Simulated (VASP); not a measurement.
Set up this calculation in VASP 6.6.1, as the native input.

- Task: electric field gradients
- Functional: PBE
- Potentials or basis: VASP PAW PBE potentials, release 64 (Sc_sv)
- Cutoff: 520 eV
- k mesh: 13 × 13 × 13
- Occupations: fermi-dirac, width 0.03 eV
- Spin: no spin polarisation
- Dipole correction: no
- Further INCAR settings: ALGO = Normal; EDIFF = 1e-08; NBANDS = 12

The structure of Sc lies in POSCAR:

```
Sc
1.0
    0.0000000000      2.2863860192      2.2863860192
    2.2863860192      0.0000000000      2.2863860192
    2.2863860192      2.2863860192      0.0000000000
Sc
1
Direct
    0.0000000000      0.0000000000      0.0000000000
```

This isn't the form of Sc at room conditions, which is hcp.

The input as run:

INCAR

```
SYSTEM = Sc
  PREC = Accurate
  ENCUT = 520
  EDIFF = 1E-8
  ISMEAR = -1
  SIGMA = 0.03
  LREAL = .False.
  LASPH = .True.
  NELM = 60
  ALGO = Normal
  ISIF = 2
  LWAVE = .False.
  LCHARG = .False.
  GGA = PE
  LEFG = .True.
  NBANDS = 12
```

KPOINTS

```
regular mesh
0
Gamma
  13 13 13
  0 0 0
```

Potentials or basis: VASP PAW PBE potentials, release 64 (Sc_sv).

Launch:

```bash
$ cat potpaw_PBE.64/Sc_sv/POTCAR > POTCAR
$ mpirun -np 1 vasp_std > vasp.out
```

It gave:

The pressure is 1.6 GPa, the band gap on the k mesh is zero (an odd number of electrons rules out a gap without spin polarisation) and the largest electric field gradient by atom is zero within the noise of the run.

Run time: 27 s on 1 thread of Intel Xeon 8259CL, on a shared host, peak memory 0.15 GiB.
